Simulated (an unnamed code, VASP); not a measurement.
**One calculation of ZrO2, two programs**

INCAR

```
ALGO = Normal
EDIFF = 1E-6
ENCUT = 600
GGA = PE
GGA_COMPAT = F
ISIF = 2
ISMEAR = -1
LASPH = T
LCHARG = T
LELF = T
LREAL = F
LVHAR = T
LWAVE = F
NBANDS = 19
NELM = 120
PREC = Accurate
SIGMA = 0.02
```

The input KPOINTS:

```
k-points
0
Gamma
  8 8 8
```

The input POSCAR:

```
ZrO2
1.0
    0.0000000000      2.5447135874      2.5447135874
    2.5447135874      0.0000000000      2.5447135874
    2.5447135874      2.5447135874      0.0000000000
Zr O
1 2
Direct
    0.0000000000      0.0000000000      0.0000000000
    0.2500000000      0.2500000000      0.2500000000
    0.7500000000      0.7500000000      0.7500000000
```

Input for the unnamed code:

```yaml
crystal:
  lattice:
    - [0.0, 2.5447135874, 2.5447135874]
    - [2.5447135874, 0.0, 2.5447135874]
    - [2.5447135874, 2.5447135874, 0.0]
  atoms:
    - { symbol: Zr, position: [0.0, 0.0, 0.0] }
    - { symbol: O, position: [0.25, 0.25, 0.25] }
    - { symbol: O, position: [0.75, 0.75, 0.75] }
kpoints:
  mp_grid: { grid: [8, 8, 8] }
  band_path:
    path:
      - [0.0, 0.0, 0.0]
      - [0.5, 0.0, 0.5]
      - [0.625, 0.25, 0.625]
      - [0.375, 0.375, 0.75]
      - [0.5, 0.5, 0.5]
      - [0.5, 0.25, 0.75]
    npoints: 1
hamiltonian:
  xc: pbe
scf:
  occupations: { method: fermi_dirac, width: 0.02 }
  n_extra_bands: 4
output:
  forces: true
  stress: true
  eigenvalues: true
```

Alike in both runs: task single point; functional PBE; k mesh 8 × 8 × 8; occupations fermi-dirac, width 0.02 eV; no spin polarisation.

|  | VASP | unnamed code |
| --- | --- | --- |
| version | VASP 6.6.1 | unnamed code |
| potentials or method | VASP PAW PBE potentials, release 64 (Zr_sv, O) | plane waves, PAW |
| plane-wave cutoff (eV) | 600 | 420 |
| valence electrons in the cell | 24 | 24 |

The unnamed code gave:

```
gap on the k mesh at the Fermi level (eV) : 3.36
pressure (GPa)                            : 3.8
```

Problem. Which values does VASP return?

Solution. gap on the k mesh at the Fermi level (eV): 3.36; pressure (GPa): 3.9.

Run times:

|  | unnamed code | VASP |
| --- | --- | --- |
| wall time | 3 s | not given |
| run on | 2 threads | 1 core |
| processor | not recorded | Intel Xeon 8259CL |
| launch command | `dft run input.yaml --threads 2 --pin off --max-ram 2211MiB --backend cpu --events-out ev --progress --plain --runs-dir out` | `mpirun -np 1 vasp_std > vasp.out` |

Each time is that of a single run on a host shared with other jobs, which can slow it. A time includes anything else that the run computed. The unnamed code was a development build.
